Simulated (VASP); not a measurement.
Runs of VASP 6.6.1 on Cr. The structure is that of space group Pm-3m (No. 221), or close to it. The cells are those of the table. 

| task | cell | k mesh | cutoff (eV) | gap on the mesh (eV) | pressure (GPa) |
| --- | --- | --- | --- | --- | --- |
| single point | a = 2.269 Å, 1 atom | 15 × 15 × 15 | 520 | none | 29.6 |
| single point | a = 2.368 Å, 1 atom | 15 × 15 × 15 | 520 | none | 0.6 |
| single point | a = 2.429 Å, 1 atom | 15 × 15 × 15 | 520 | none | -10.8 |
| single point | a = 2.399 Å, 1 atom | 15 × 15 × 15 | 520 | none | -5.7 |
| single point | a = 2.459 Å, 1 atom | 15 × 15 × 15 | 520 | none | -14.9 |
| single point | a = 2.368 Å, 1 atom | 22 × 22 × 22 | 520 | none | (a) |
| single point | a = 2.368 Å, 1 atom | 13 × 13 × 13 | 520 | none | (b) |
| relaxation of cell and atoms | relaxed from a = 2.348 Å, 1 atom | 13 × 13 × 13 | 600 | none | -0.1 |

Alike in all rows: level BLYP; potentials or basis VASP PAW PBE potentials, release 64 (Cr_pv); no spin polarisation; smearing fermi-dirac 0.1 eV.

**Question.** Estimate the missing entries.

**Answer.** (a) 0.3; (b) 0.0.

Caveats: the PAW data sets were made with another functional, which shifts forces and pressure a little; the run has no spin polarisation.

A gap of «none» marks levels without a gap at the run's occupations.

Wall time of the runs: BLYP single point (6 runs), 7 to 15 s each; BLYP cell relaxation, 18 s. They ran on one MPI rank of Intel Xeon 6975P-C (Granite Rapids). Launch command: `mpirun -np 1 vasp_std > vasp.out`. The times give a sense of scale, and aren't a controlled comparison. The hosts were shared with other jobs, which can slow a run.
